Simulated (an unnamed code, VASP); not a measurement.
## Two plane-wave programs on Ge5H9

```
CELL_PARAMETERS angstrom
15.50000 0.00000 0.00000
0.00000 15.80000 0.00000
0.00000 0.00000 16.10000
ATOMIC_POSITIONS crystal
Ge 0.49933 0.40962 0.32195
Ge 0.50128 0.40764 0.67882
Ge 0.60612 0.32305 0.60217
Ge 0.58977 0.67924 0.58643
Ge 0.50186 0.58454 0.50179
Ge 0.59156 0.49378 0.41347
Ge 0.31506 0.40962 0.49935
Ge 0.68574 0.40764 0.50123
Ge 0.39444 0.32489 0.39838
Ge 0.41012 0.49378 0.58815
H 0.55523 0.35198 0.26597
H 0.45018 0.47144 0.26451
H 0.55051 0.46817 0.73752
H 0.44461 0.34961 0.73362
H 0.55836 0.25113 0.55619
H 0.66989 0.28120 0.66356
H 0.53218 0.73601 0.64102
H 0.64647 0.73601 0.53098
H 0.64905 0.62693 0.64349
H 0.44302 0.63915 0.44515
H 0.64978 0.55057 0.35817
H 0.25692 0.35198 0.55317
H 0.25540 0.47143 0.45204
H 0.74266 0.34960 0.44667
H 0.74672 0.46816 0.54863
H 0.44212 0.25287 0.44428
H 0.33063 0.28319 0.33694
H 0.35267 0.55057 0.64419
```

Alike in both runs: functional PBE; k mesh 1 × 1 × 1; occupations gaussian, width 0.05 eV; no spin polarisation.

The unnamed code relaxed the structure, and its values are those at the end. VASP's run is a single point on that final structure, the one shown.

|  | VASP | unnamed code |
| --- | --- | --- |
| version | VASP 6.6.1 | unnamed code |
| potentials or method | VASP PAW PBE potentials, release 64 (Ge_d, H) | scalar-relativistic, plane waves, PAW |
| plane-wave cutoff (eV) | 520 | 420 |
| valence electrons in the cell | 158 | 158 |

The unnamed code gave:

| Quantity | Value |
| --- | --- |
| gap on the k mesh at the Fermi level (eV) | 4.53 |
| rms of the force components (eV/Å) | 0.006 |

Question: Estimate VASP's values.

Answer: gap on the k mesh at the Fermi level (eV): 4.54; rms of the force components (eV/Å): 0.019.

The unnamed code's warnings: xc potential rough in thin density.

Time and hardware:

|  | unnamed code | VASP |
| --- | --- | --- |
| wall time | 100 s | not given |
| run on | 4 threads | 1 core |
| processor | Arm Neoverse V1 | Intel Xeon Platinum 8124M (Skylake/Cascade Lake) |
| launch command | `dft run input.yaml --threads 4 --pin off --max-ram 11264MiB --backend cpu --events-out ev --progress --plain --runs-dir out` | `mpirun -np 1 vasp_gam > vasp.out` |

Each run was timed once on a host shared with other jobs, which can slow it. The unnamed code's time covers its whole relaxation, of 8 steps. The unnamed code was a development build. These times show the scale of the cost.
